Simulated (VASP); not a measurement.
# H18SO8 in VASP: single point with LDA

Aim: the single point of H18SO8 with LDA.

Program: VASP 6.6.1. These are calculated values, not measurements. Logs are shortened: lines on timing, memory, paths and dates and some standing lists are left out, and cuts for length are marked.

### 1 The cell of the first run

The cell holds a disordered packing, 27 atoms: a = 6.214 Å, b = 6.214 Å, c = 6.214 Å, α = 90.00°, β = 90.00°, γ = 90.00°.

### 2 Single point, LDA

Input file INCAR:

```
SYSTEM = H18SO8
ALGO     = Normal         ! electronic algorithm
EDIFF    = 1E-6           ! SCF threshold, eV
ENCUT    = 1000           ! plane-wave cutoff, eV
GGA      = CA             ! functional
GGA_COMPAT= .False.      
ISIF     = 2              ! what is computed and relaxed
ISMEAR   = -1             ! smearing method
LASPH    = .True.         ! aspherical terms in the spheres
LCHARG   = .True.         ! write CHGCAR
LELF     = .True.         ! ELF
LREAL    = Auto         
LVHAR    = .True.       
LWAVE    = .False.        ! write WAVECAR
NBANDS   = 55             ! bands
NELM     = 120            ! most SCF steps
PREC     = Accurate       ! precision mode
SIGMA    = 0.05           ! smearing width, eV
```

Input file KPOINTS:

```
k-points
0
Gamma
  1 1 1
  0 0 0
```

Input file POSCAR:

```
H18SO8
1.0
    6.2144650000      0.0000000000      0.0000000000
    0.0000000000      6.2144650000      0.0000000000
    0.0000000000      0.0000000000      6.2144650000
O H S
8 18 1
Direct
    0.6960534817      0.4020297805      0.7052095394
    0.8178660593      0.2274210250      0.0741174019
    0.4613108288      0.7700099687      0.5390809989
    0.8275692276      0.5363937201      0.3503921898
    0.3837498481      0.5642319974      0.9260813280
    0.2386046104      0.2468756361      0.1658871681
    0.3485416685      0.1933231581      0.5450348501
    0.4829056081     -0.0705772741      0.1088589283
    0.8011952759      0.4584304522      0.6010171431
    0.7701065176      0.3465785068      0.8336518107
    0.7343190444      0.0943444045      0.0962914748
    0.9724570015      0.2082238777      0.1121737752
    0.5796154617      0.6811849451      0.4777885144
    0.4133903723      0.7185654759      0.6836630345
    0.8925627548      0.6506754805      0.2598775599
    0.7919104863      0.4152087106      0.2361587039
    0.5293939221      0.5161345345      0.8580947837
    0.4078709913      0.7007521967      1.0078582790
    0.2850607414      0.3749317117      0.0635131101
    0.3063015079      0.2668934494      0.3178391060
    0.4787057293      0.2713990665      0.5967689898
    0.3764764948      0.0342909647      0.5503450418
    0.4823745890     -0.1234217266      0.2536179703
    0.3674169860      0.0512353034      0.1210884606
    0.7722627772      0.7825130562      0.7902852458
    1.0492294992      0.6272462714      0.8544098325
    0.9712662313      0.8233049828      0.8781769629
```

Potentials or basis: VASP PAW LDA potentials, release 64 (O_h, H_h, S).

Started as:

```sh
cat potpaw_LDA.64/O_h/POTCAR potpaw_LDA.64/H_h/POTCAR potpaw_LDA.64/S/POTCAR > POTCAR
mpirun -np 1 vasp_gam > vasp.out
```

OUTCAR:

```text
SYSTEM = H18SO8
   EDIFF = 1E-6
   ENCUT = 1000
   GGA = CA
   ISIF = 2
   ISMEAR = -1
   LASPH = .True.
   LREAL = Auto
   NELM = 120
   PREC = Accurate

 ion  position               nearest neighbor table
   1  0.696  0.402  0.705-  10 0.98   9 0.98
   2  0.818  0.227  0.074-  11 0.99  12 1.00
   3  0.461  0.770  0.539-  13 1.00  14 1.00
   4  0.828  0.536  0.350-  15 0.99  16 1.06
   5  0.384  0.564  0.926-  18 1.00  17 1.04
   6  0.239  0.247  0.166-  20 1.04  19 1.06
   7  0.349  0.193  0.545-  21 1.00  22 1.00
   8  0.483  0.929  0.109-  23 0.96  24 1.05
   9  0.801  0.458  0.601-   1 0.98
  10  0.770  0.347  0.834-   1 0.98
  11  0.734  0.094  0.096-   2 0.99
  12  0.972  0.208  0.112-   2 1.00
  13  0.580  0.681  0.478-   3 1.00
  14  0.413  0.719  0.684-   3 1.00
[... 10 lines left out ...]
  25  0.772  0.783  0.790-  27 1.38
  26  0.049  0.627  0.854-  27 1.32
  27  0.971  0.823  0.878-  26 1.32  25 1.38

  LATTYP: Found a simple cubic cell.
 ALAT       =     6.2144650000

  Lattice vectors:

 A1 = (   6.2144650000,   0.0000000000,   0.0000000000)
 A2 = (   0.0000000000,   6.2144650000,   0.0000000000)
 A3 = (   0.0000000000,   0.0000000000,   6.2144650000)

Analysis of symmetry for initial positions (statically):
=====================================================================
 Subroutine PRICEL returns:
 Original cell was already a primitive cell.

 Routine SETGRP: Setting up the symmetry group for a
 simple cubic supercell.

 Subroutine GETGRP returns: Found  1 space group operations
 (whereof  1 operations were pure point group operations)
 out of a pool of 48 trial point group operations.

The static configuration has the point symmetry C_1 .

Analysis of symmetry for dynamics (positions and initial velocities):
=====================================================================
 Subroutine PRICEL returns:
 Original cell was already a primitive cell.

 Routine SETGRP: Setting up the symmetry group for a
 simple cubic supercell.

 Subroutine GETGRP returns: Found  1 space group operations
 (whereof  1 operations were pure point group operations)
 out of a pool of 48 trial point group operations.

The dynamic configuration has the point symmetry C_1 .

 Subroutine INISYM returns: Found  1 space group operations
 (whereof  1 operations are pure point group operations),
 and found     1 'primitive' translations

----------------------------------------------------------------------------------------

                                     Primitive cell

  volume of cell :     240.0000

  direct lattice vectors                    reciprocal lattice vectors
     6.214465000  0.000000000  0.000000000     0.160914898  0.000000000  0.000000000
     0.000000000  6.214465000  0.000000000     0.000000000  0.160914898  0.000000000
     0.000000000  0.000000000  6.214465000     0.000000000  0.000000000  0.160914898

  length of vectors
     6.214465000  6.214465000  6.214465000     0.160914898  0.160914898  0.160914898

  position of ions in fractional coordinates (direct lattice)
     0.696053482  0.402029781  0.705209539
     0.817866059  0.227421025  0.074117402
     0.461310829  0.770009969  0.539080999
     0.827569228  0.536393720  0.350392190
     0.383749848  0.564231997  0.926081328
     0.238604610  0.246875636  0.165887168
[... 19 lines left out ...]
     0.049229499  0.627246271  0.854409832
     0.971266231  0.823304983  0.878176963

  ion indices of the primitive-cell ions
   primitive index   ion index
                 1           1
                 2           2
                 3           3
                 4           4
                 5           5
                 6           6
[... 19 lines left out ...]
                26          26
                27          27

----------------------------------------------------------------------------------------

 KPOINTS: k-points

Automatic generation of k-mesh.
 Grid dimensions read from file:
 generate k-points for:    1    1    1

 Generating k-lattice:

  Cartesian coordinates                     Fractional coordinates (reciprocal lattice)
     0.160914898  0.000000000  0.000000000     1.000000000  0.000000000  0.000000000
     0.000000000  0.160914898  0.000000000     0.000000000  1.000000000  0.000000000
     0.000000000  0.000000000  0.160914898     0.000000000  0.000000000  1.000000000

  Length of vectors
     0.160914898  0.160914898  0.160914898

  Shift w.r.t. Gamma in fractional coordinates (k-lattice)
     0.000000000  0.000000000  0.000000000

 Subroutine IBZKPT returns following result:
 ===========================================

 Found      1 irreducible k-points:

 Following reciprocal coordinates:
            Coordinates               Weight
  0.000000  0.000000  0.000000      1.000000
   k-points           NKPTS =      1   k-points in BZ     NKDIM =      1   number of bands    NBANDS=     55
   number of dos      NEDOS =    301   number of ions     NIONS =     27
   total plane-waves  NPLWV = 262144
   dimension x,y,z NGX =    64 NGY =   64 NGZ =   64
   dimension x,y,z NGXF=   128 NGYF=  128 NGZF=  128
   ions per type =               8  18   1
   NGX,Y,Z   is equivalent  to a cutoff of  17.12, 17.12, 17.12 a.u.
   NGXF,Y,Z  is equivalent  to a cutoff of  34.24, 34.24, 34.24 a.u.
 SYSTEM =  H18SO8
   PREC   = accura    normal or accurate (medium, high low for compatibility)
   ISTART =      0    job   : 0-new  1-cont  2-samecut
   ICHARG =      2    charge: 1-file 2-atom 10-const
   ISPIN  =      1    spin polarized calculation?
   LNONCOLLINEAR =      F non collinear calculations
   LSORBIT =      F    spin-orbit coupling
   LASPH  =      T    aspherical Exc in radial PAW
   ENCUT  = 1000.0 eV  73.50 Ry    8.57 a.u.  16.02 16.02 16.02*2*pi/ulx,y,z
   NELM   =    120;   NELMIN=  2; NELMDL= -5     # of ELM steps
   EDIFF  = 0.1E-05   stopping-criterion for ELM
   LREAL  =      T    real-space projection
   EDIFFG = 0.1E-04   stopping-criterion for IOM
   NSW    =      0    number of steps for IOM
   IBRION =     -1    ionic relax: 0-MD 1-quasi-New 2-CG
   NFREE  =      0    steps in history (QN), initial steepest desc. (CG)
   ISIF   =      2    stress and relaxation
   ISYM   =      2    0-nonsym 1-usesym 2-fastsym
   POTIM  = 0.5000    time-step for ionic-motion
   TEBEG  =    0.0;   TEEND  =   0.0 temperature during run
   PSTRESS=    0.0 pullay stress
   NELECT =      72.0000    total number of electrons
   NUPDOWN=      -1.0000    fix difference up-down
   EMIN   =  10.00;   EMAX   =-10.00  energy-range for DOS
   EFERMI =   0.00;   METHOD = LEGACY
   ISMEAR =    -1;   SIGMA  =   0.05  broadening in eV -4-tet -1-fermi 0-gaus
   EFERMI_NEDOS =   21; number of points for ismear=-14 and -15
   IALGO  =     38    algorithm
   IMIX   =      4    mixing-type and parameters
     AMIX     =   0.40;   BMIX     =  1.00
     AMIX_MAG =   1.60;   BMIX_MAG =  1.00
  volume/ion in A,a.u.               =       8.89        59.99
  Fermi-wavevector in a.u.,A,eV,Ry     =   1.095928  2.071003 16.341381  1.201058
  Thomas-Fermi vector in A             =   2.232260
   LORBIT       =      0    0 simple, 1 ext, 2 COOP (PROOUT), +10 PAW based schemes
   GGA     = CA    functional components
   LHFCALC =     F    Hartree Fock is set to
   AEXX    =    0.0000 exact exchange contribution
   IVDW    =     0    specifies the selected vdW correction
   LEPSILON=     F    determine dielectric tensor
   LRPA    =     F    only Hartree local field effects (RPA)
 non-spin polarized calculation
  energy-cutoff  :     1000.00
  volume of cell :      240.00
 maximum number of plane-waves:      8539
   NGX = 33   NGY = 33   NGZ = 33

 number of electron      71.9999999 magnetization

 Free energy of the ion-electron system (eV)
  ---------------------------------------------------
  ext. energy  EPLUGINS =         0.00000000
  ---------------------------------------------------
  free energy    TOTEN  =      -137.31334167 eV

  energy without entropy =     -137.31334167  energy(sigma->0) =     -137.31334167

 E-fermi :  -0.8023     XC(G=0):  -8.0977

 val. band max:       -2.0446179158   @ k =   0.0000   0.0000   0.0000
 cond. band min:       2.1894482919   @ k =   0.0000   0.0000   0.0000
 fundamental gap:      4.2340662078
 Fermi energy:        -0.8023153893

 k-point     1 :       0.0000    0.0000    0.0000
  band No.  band energies     occupation
      1     -21.7431      2.00000
      2     -21.1219      2.00000
      3     -21.0797      2.00000
      4     -20.5773      2.00000
      5     -20.3534      2.00000
      6     -20.2608      2.00000
[... 40 lines left out ...]
     47       7.6271      0.00000
     48       7.9190      0.00000
 [bands above 48 left out]

------------------------ aborting loop because EDIFF is reached ----------------------------------------

  FORCE on cell =-STRESS in cart. coord.  units (eV):
  Direction    XX          YY          ZZ          XY          YZ          ZX
  --------------------------------------------------------------------------------------
  -------------------------------------------------------------------------------------
  Total       -1.8714117      0.9153839      0.9371855     -1.7407650     -0.1286612      1.2869226
  in kB      -12.4930559      6.1108640      6.2564060    -11.6208929     -0.8589084      8.5911593
  external PRESSURE =      -0.0419287 kB  Pullay stress =       0.0000000 kB

 VOLUME and BASIS-vectors are now :
 -----------------------------------------------------------------------------
  energy-cutoff  :     1000.00
  volume of cell :      240.00
      direct lattice vectors                 reciprocal lattice vectors
     6.214465000  0.000000000  0.000000000     0.160914898  0.000000000  0.000000000
     0.000000000  6.214465000  0.000000000     0.000000000  0.160914898  0.000000000
     0.000000000  0.000000000  6.214465000     0.000000000  0.000000000  0.160914898

 POSITION                                       TOTAL-FORCE (eV/Angst)
 -----------------------------------------------------------------------------------
      4.32560      2.49840      4.38250        -0.681538      0.010686      0.444407
      5.08260      1.41330      0.46060        -0.181746      0.729353     -0.199260
      2.86680      4.78520      3.35010         0.154666      0.402530     -0.209391
      5.14290      3.33340      2.17750        -0.618946      0.030034     -1.104913
      2.38480      3.50640      5.75510         0.673646     -0.690141     -0.745077
      1.48280      1.53420      1.03090         0.033789      1.191397     -1.021912
[... 19 lines left out ...]
      0.30593      3.89800      5.30970         0.238648     -0.846001     -0.278480
      6.03590      5.11640      5.45740        -0.549926      0.840579      0.179911
 -----------------------------------------------------------------------------------
    total drift:                                0.002199      0.000586      0.008306

  FREE ENERGIE OF THE ION-ELECTRON SYSTEM (eV)
  ---------------------------------------------------
  free  energy   TOTEN  =      -137.3133416741 eV

  energy  without entropy=     -137.3133416740  energy(sigma->0) =     -137.31334167
```

Wall time 60 s (1 thread of Intel Xeon Platinum 8259CL at 2.50GHz (Skylake/Cascade Lake), shared host); peak memory 0.4 GiB.

What came out:

| Quantity | Value |
| --- | --- |
| Free energy | -137.3133 eV |
| Pressure | 0.0 GPa |
| Largest force | 1.570 eV/Å |

Forces in eV/Å, atoms in the order of the input:
```
O   -0.682  0.011  0.444
O   -0.182  0.729 -0.199
O    0.155  0.403 -0.209
O   -0.619  0.030 -1.105
O    0.674 -0.690 -0.745
O    0.034  1.191 -1.022
O    0.169 -0.068 -0.038
O    0.106  0.290 -0.850
H    0.249  0.253 -0.853
H    0.373 -0.794  0.651
H   -0.470 -0.367 -0.002
H    0.732 -0.151  0.196
H   -0.014 -0.175  0.418
H    0.082 -0.480 -0.448
H   -0.033 -0.199  0.236
H    0.377  0.567  0.891
H   -0.997  0.148  0.282
H    0.343  0.539  0.257
H   -0.075 -0.913  0.863
H   -0.766 -0.414 -0.034
H    0.073 -0.438  0.221
H    0.244  0.600 -0.031
H    0.067 -0.465  1.372
H    0.039  0.355 -0.332
H    0.433  0.042  0.134
H    0.239 -0.846 -0.278
S   -0.550  0.841  0.180
```

Stress tensor (GPa, compression positive):
```
-1.25 -1.16  0.86
-1.16  0.61 -0.09
 0.86 -0.09  0.63
```

Caveat: the k points lie up to 1.01 Å⁻¹ apart, too coarse for converged energies, forces and pressures; the atoms stand as in a frame of molecular dynamics.
